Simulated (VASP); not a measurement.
ZnF2, 6 atoms in the cell. Symmetry: P4_2/mnm, No. 136, tetragonal system. The conventional cell has a = 4.475 Å, b = 4.475 Å, c = 3.039 Å, α = 90.00°, β = 90.00°, γ = 90.00°. Within 2.5 Å of Zn (site symmetry mmm) lie 6 F at 1.91 to 1.97 Å. F (site symmetry m2m) has 3 Zn at 1.91 to 1.97 Å and 1 F at 2.50 Å within 2.6 Å. 

| Quantity | Value |
| --- | --- |
| Program | VASP 6.6.1 |
| Task | relaxation of shape and atoms at fixed volume |
| Functional | r2SCAN |
| Potentials or basis | VASP PAW PBE potentials, release 64 (Zn, F) |
| Cutoff | 660 eV |
| k mesh | 6 × 6 × 8 |
| Occupations | gaussian, width 0.02 eV |
| Spin | no spin polarisation |
| Dipole correction | no |
| Further INCAR settings | ALGO = Normal; EDIFF = 1e-07; IBRION = 2; EDIFFG = -0.01; NSW = 50; ISIF = 4 |

Potentials or basis: VASP PAW PBE potentials, release 64 (Zn, F).

Run with:

```console
$ cat potpaw_PBE.64/Zn/POTCAR potpaw_PBE.64/F/POTCAR > POTCAR
$ cp INCAR.step1 INCAR
$ mpirun -np 1 vasp_std > vasp.out
$ cp INCAR.step2 INCAR
$ mpirun -np 1 vasp_std > vasp.out
```

Hardware: 1 thread of Oxide Virtual Turin-like Processor, on a shared host.

Problem. Estimate the wall time of this run.

Solution. Run time: 54 min on 1 thread of Oxide Virtual Turin-like Processor, on a shared host, peak memory 0.26 GiB. Counts: k points 50, ion steps 5.
